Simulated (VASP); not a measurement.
# GaSb (F-43m) in VASP: single point with PBE

Aim: the single point of GaSb with PBE.

Program: VASP 6.6.1. These are calculated values, not measurements. Logs are shortened: lines on timing, memory, paths and dates and some standing lists are left out, and cuts for length are marked.

**1. The cell of the first run**

It takes space group F-43m (No. 216, cubic). Conventional cell: a = 6.120 Å, b = 6.120 Å, c = 6.120 Å, α = 90.00°, β = 90.00°, γ = 90.00°. Within 3.5 Å of Ga (site symmetry -43m) lie 4 Sb at 2.65 Å. Within 3.5 Å of Sb (site symmetry -43m) lie 4 Ga at 2.65 Å.

**2. Single point, PBE**

Input file INCAR:

```
SYSTEM = GaSb
PREC = Accurate
ENCUT = 500
EDIFF = 1E-6
ISMEAR = 0
SIGMA = 0.1
LREAL = .FALSE.
LASPH = .TRUE.
NELM = 120
ALGO = Normal
ISIF = 2
LWAVE = .FALSE.
LCHARG = .TRUE.
GGA = PE
LELF = .TRUE.
LVHAR = .TRUE.
NBANDS = 16
GGA_COMPAT = .FALSE.
```

Input file KPOINTS:

```
regular mesh
0
G
  12 12 12
  0 0 0
```

Input file POSCAR:

```
GaSb
1.0
    0.0000000000      3.0600000000      3.0600000000
    3.0600000000      0.0000000000      3.0600000000
    3.0600000000      3.0600000000      0.0000000000
Ga Sb
1 1
Direct
    0.0000000000      0.0000000000      0.0000000000
    0.2500000000      0.2500000000      0.2500000000
```

Potentials or basis: VASP PAW PBE potentials, release 64 (Ga_d, Sb).

Command:

```console
> cat potpaw_PBE.64/Ga_d/POTCAR potpaw_PBE.64/Sb/POTCAR > POTCAR
> mpirun -np 1 vasp_std > vasp.out
```

OUTCAR:

```text
SYSTEM = GaSb
   PREC = Accurate
   ENCUT = 500
   EDIFF = 1E-6
   ISMEAR = 0
   LREAL = .FALSE.
   LASPH = .TRUE.
   NELM = 120
   ISIF = 2
   GGA = PE

 ion  position               nearest neighbor table
   1  0.000  0.000  0.000-   2 2.65   2 2.65   2 2.65   2 2.65
   2  0.250  0.250  0.250-   1 2.65   1 2.65   1 2.65   1 2.65

  LATTYP: Found a face centered cubic cell.
 ALAT       =     6.1200000000

  Lattice vectors:

 A1 = (   0.0000000000,   3.0600000000,   3.0600000000)
 A2 = (   3.0600000000,   0.0000000000,   3.0600000000)
 A3 = (   3.0600000000,   3.0600000000,   0.0000000000)

Analysis of symmetry for initial positions (statically):
=====================================================================
 Subroutine PRICEL returns:
 Original cell was already a primitive cell.

 Routine SETGRP: Setting up the symmetry group for a
 face centered cubic supercell.

 Subroutine GETGRP returns: Found 24 space group operations
 (whereof 24 operations were pure point group operations)
 out of a pool of 48 trial point group operations.

The static configuration has the point symmetry T_d .

Analysis of symmetry for dynamics (positions and initial velocities):
=====================================================================
 Subroutine PRICEL returns:
 Original cell was already a primitive cell.

 Routine SETGRP: Setting up the symmetry group for a
 face centered cubic supercell.

 Subroutine GETGRP returns: Found 24 space group operations
 (whereof 24 operations were pure point group operations)
 out of a pool of 48 trial point group operations.

The dynamic configuration has the point symmetry T_d .

 Subroutine INISYM returns: Found 24 space group operations
 (whereof 24 operations are pure point group operations),
 and found     1 'primitive' translations

----------------------------------------------------------------------------------------

                                     Primitive cell

  volume of cell :      57.3052

  direct lattice vectors                    reciprocal lattice vectors
     0.000000000  3.060000000  3.060000000    -0.163398693  0.163398693  0.163398693
     3.060000000  0.000000000  3.060000000     0.163398693 -0.163398693  0.163398693
     3.060000000  3.060000000  0.000000000     0.163398693  0.163398693 -0.163398693

  length of vectors
     4.327493501  4.327493501  4.327493501     0.283014838  0.283014838  0.283014838

  position of ions in fractional coordinates (direct lattice)
     0.000000000  0.000000000  0.000000000
     0.250000000  0.250000000  0.250000000

  ion indices of the primitive-cell ions
   primitive index   ion index
                 1           1
                 2           2

----------------------------------------------------------------------------------------

 KPOINTS: regular mesh

Automatic generation of k-mesh.
 Grid dimensions read from file:
 generate k-points for:   12   12   12

 Generating k-lattice:

  Cartesian coordinates                     Fractional coordinates (reciprocal lattice)
    -0.013616558  0.013616558  0.013616558     0.083333333  0.000000000  0.000000000
     0.013616558 -0.013616558  0.013616558     0.000000000  0.083333333  0.000000000
     0.013616558  0.013616558 -0.013616558     0.000000000  0.000000000  0.083333333

  Length of vectors
     0.023584570  0.023584570  0.023584570

  Shift w.r.t. Gamma in fractional coordinates (k-lattice)
     0.000000000  0.000000000  0.000000000

 Subroutine IBZKPT returns following result:
 ===========================================

 Found     72 irreducible k-points:

 Following reciprocal coordinates:
            Coordinates               Weight
  0.000000  0.000000  0.000000      1.000000
  0.083333  0.000000  0.000000      8.000000
  0.166667  0.000000  0.000000      8.000000
  0.250000  0.000000  0.000000      8.000000
  0.333333  0.000000  0.000000      8.000000
  0.416667  0.000000  0.000000      8.000000
[... 16 lines left out ...]
  0.500000  0.166667  0.000000     24.000000
 -0.416667  0.166667  0.000000     24.000000
 [... further k-points ...]
   k-points           NKPTS =     72   k-points in BZ     NKDIM =     72   number of bands    NBANDS=     16
   number of dos      NEDOS =    301   number of ions     NIONS =      2
   total plane-waves  NPLWV =  32768
   dimension x,y,z NGX =    32 NGY =   32 NGZ =   32
   dimension x,y,z NGXF=    64 NGYF=   64 NGZF=   64
   ions per type =               1   1
   NGX,Y,Z   is equivalent  to a cutoff of  12.29, 12.29, 12.29 a.u.
   NGXF,Y,Z  is equivalent  to a cutoff of  24.59, 24.59, 24.59 a.u.
 SYSTEM =  GaSb
   PREC   = accura    normal or accurate (medium, high low for compatibility)
   ISTART =      0    job   : 0-new  1-cont  2-samecut
   ICHARG =      2    charge: 1-file 2-atom 10-const
   ISPIN  =      1    spin polarized calculation?
   LNONCOLLINEAR =      F non collinear calculations
   LSORBIT =      F    spin-orbit coupling
   LASPH  =      T    aspherical Exc in radial PAW
   ENCUT  =  500.0 eV  36.75 Ry    6.06 a.u.   7.89  7.89  7.89*2*pi/ulx,y,z
   NELM   =    120;   NELMIN=  2; NELMDL= -5     # of ELM steps
   EDIFF  = 0.1E-05   stopping-criterion for ELM
   LREAL  =      F    real-space projection
   EDIFFG = 0.1E-04   stopping-criterion for IOM
   NSW    =      0    number of steps for IOM
   IBRION =     -1    ionic relax: 0-MD 1-quasi-New 2-CG
   NFREE  =      0    steps in history (QN), initial steepest desc. (CG)
   ISIF   =      2    stress and relaxation
   ISYM   =      2    0-nonsym 1-usesym 2-fastsym
   POTIM  = 0.5000    time-step for ionic-motion
   TEBEG  =    0.0;   TEEND  =   0.0 temperature during run
   PSTRESS=    0.0 pullay stress
   NELECT =      18.0000    total number of electrons
   NUPDOWN=      -1.0000    fix difference up-down
   EMIN   =  10.00;   EMAX   =-10.00  energy-range for DOS
   EFERMI =   0.00;   METHOD = LEGACY
   ISMEAR =     0;   SIGMA  =   0.10  broadening in eV -4-tet -1-fermi 0-gaus
   EFERMI_NEDOS =   21; number of points for ismear=-14 and -15
   IALGO  =     38    algorithm
   IMIX   =      4    mixing-type and parameters
     AMIX     =   0.40;   BMIX     =  1.00
     AMIX_MAG =   1.60;   BMIX_MAG =  1.00
  volume/ion in A,a.u.               =      28.65       193.36
  Fermi-wavevector in a.u.,A,eV,Ry     =   1.112844  2.102970 16.849747  1.238421
  Thomas-Fermi vector in A             =   2.249422
   LORBIT       =      0    0 simple, 1 ext, 2 COOP (PROOUT), +10 PAW based schemes
   GGA     = PE    functional components
   LHFCALC =     F    Hartree Fock is set to
   AEXX    =    0.0000 exact exchange contribution
   IVDW    =     0    specifies the selected vdW correction
   LEPSILON=     F    determine dielectric tensor
   LRPA    =     F    only Hartree local field effects (RPA)
 non-spin polarized calculation
 Gauss-broadening in eV      SIGMA  =   0.10
  energy-cutoff  :      500.00
  volume of cell :       57.31
 maximum number of plane-waves:      1475
   NGX = 15   NGY = 15   NGZ = 15

 number of electron      17.9999986 magnetization

 Free energy of the ion-electron system (eV)
  ---------------------------------------------------
  ext. energy  EPLUGINS =         0.00000000
  ---------------------------------------------------
  free energy    TOTEN  =        -7.35351912 eV

  energy without entropy =       -7.35339590  energy(sigma->0) =       -7.35345751

 E-fermi :   4.9215     XC(G=0):  -9.0855

 val. band max:        4.8886165655   @ k =   0.0000   0.0000   0.0000
 cond. band min:       5.2607115692   @ k =   0.5000   0.0000   0.0000
 fundamental gap:      0.3720950037
 Fermi energy:         4.9215039502

 k-point     1 :       0.0000    0.0000    0.0000
  band No.  band energies     occupation
      1     -10.1716      2.00000
      2     -10.1716      2.00000
      3     -10.1716      2.00000
      4     -10.1221      2.00000
      5     -10.1221      2.00000
      6      -6.6105      2.00000
[... 8 lines left out ...]
     15      13.4497      0.00000
     16      13.4497      0.00000

 k-point     2 :       0.0833    0.0000    0.0000
  band No.  band energies     occupation
      1     -10.1735      2.00000
      2     -10.1708      2.00000
      3     -10.1708      2.00000
      4     -10.1221      2.00000
      5     -10.1221      2.00000
      6      -6.5391      2.00000
[... 8 lines left out ...]
     15      12.9370      0.00000
     16      12.9370      0.00000

 k-point     3 :       0.1667    0.0000    0.0000
  band No.  band energies     occupation
      1     -10.1787      2.00000
      2     -10.1686      2.00000
      3     -10.1686      2.00000
      4     -10.1223      2.00000
      5     -10.1223      2.00000
      6      -6.3290      2.00000
[... 8 lines left out ...]
     15      12.4636      0.00000
     16      12.4636      0.00000

 k-point     4 :       0.2500    0.0000    0.0000
  band No.  band energies     occupation
      1     -10.1856      2.00000
      2     -10.1658      2.00000
      3     -10.1658      2.00000
      4     -10.1224      2.00000
      5     -10.1224      2.00000
      6      -5.9959      2.00000
[... 8 lines left out ...]
     15      12.4421      0.00000
     16      12.4421      0.00000
[... 324 lines left out ...]
 k-point    22 :       0.4167    0.1667    0.0000
  band No.  band energies     occupation
      1     -10.1998      2.00000
      2     -10.1594      2.00000
      3     -10.1579      2.00000
      4     -10.1258      2.00000
      5     -10.1206      2.00000
      6      -5.2024      2.00000
[... 8 lines left out ...]
     15      14.0462      0.00000
     16      14.7303      0.00000

 k-point    23 :       0.5000    0.1667    0.0000
  band No.  band energies     occupation
      1     -10.2022      2.00000
      2     -10.1587      2.00000
      3     -10.1572      2.00000
      4     -10.1248      2.00000
      5     -10.1211      2.00000
      6      -4.8543      2.00000
[... 8 lines left out ...]
     15      14.6393      0.00000
     16      14.7960      0.00000

 k-point    24 :      -0.4167    0.1667    0.0000
  band No.  band energies     occupation
      1     -10.2020      2.00000
      2     -10.1587      2.00000
      3     -10.1577      2.00000
      4     -10.1236      2.00000
      5     -10.1221      2.00000
      6      -4.7969      2.00000
[... 8 lines left out ...]
     15      13.5453      0.00000
     16      14.0042      0.00000

 [... further k-points ...]

------------------------ aborting loop because EDIFF is reached ----------------------------------------

  FORCE on cell =-STRESS in cart. coord.  units (eV):
  Direction    XX          YY          ZZ          XY          YZ          ZX
  --------------------------------------------------------------------------------------
  -------------------------------------------------------------------------------------
  Total        0.8362118      0.8362118      0.8362118      0.0000000      0.0000000     -0.0000000
  in kB       23.3793598     23.3793598     23.3793598      0.0000000      0.0000000     -0.0000000
  external PRESSURE =      23.3793598 kB  Pullay stress =       0.0000000 kB

 VOLUME and BASIS-vectors are now :
 -----------------------------------------------------------------------------
  energy-cutoff  :      500.00
  volume of cell :       57.31
      direct lattice vectors                 reciprocal lattice vectors
     0.000000000  3.060000000  3.060000000    -0.163398693  0.163398693  0.163398693
     3.060000000  0.000000000  3.060000000     0.163398693 -0.163398693  0.163398693
     3.060000000  3.060000000  0.000000000     0.163398693  0.163398693 -0.163398693

 POSITION                                       TOTAL-FORCE (eV/Angst)
 -----------------------------------------------------------------------------------
      0.00000      0.00000      0.00000        -0.000000     -0.000000     -0.000000
      1.53000      1.53000      1.53000         0.000000      0.000000      0.000000
 -----------------------------------------------------------------------------------
    total drift:                                0.000000      0.000000      0.000000

  FREE ENERGIE OF THE ION-ELECTRON SYSTEM (eV)
  ---------------------------------------------------
  free  energy   TOTEN  =        -7.3535191176 eV

  energy  without entropy=       -7.3533958964  energy(sigma->0) =       -7.35345751
```

It took 35 s on 1 thread of Intel Xeon 8481C, shared host; peak memory 0.22 GiB.

What came out:

```
Free energy            : -7.3535 eV
Pressure               : 2.3 GPa
Band gap on the k mesh : 0.03 eV
```

Levels at points of the mesh, in eV from the valence-band top:
```tsv
k point	band 5	band 6	band 7	band 8	band 9	band 10	band 11	band 12	band 13	band 14
(0.00, 0.00, 0.00)	-14.98	-11.47	0.00	0.00	0.00	0.03	2.78	2.78	2.78	5.81
(0.50, 0.00, 0.00)	-14.98	-9.85	-6.36	-1.15	-1.15	0.40	3.75	3.75	6.47	9.36
(0.50, 0.50, 0.00)	-14.98	-9.02	-6.81	-2.57	-2.57	0.91	1.25	8.68	8.68	10.05
```

Caveat: the smearing spreads over this small gap; semilocal functionals underestimate gaps, and a narrow one can read as zero; spin-orbit coupling is left out, which moves the levels of the heavy elements.

The gap in the log of VASP goes by the Fermi energy; the results here count the filled bands.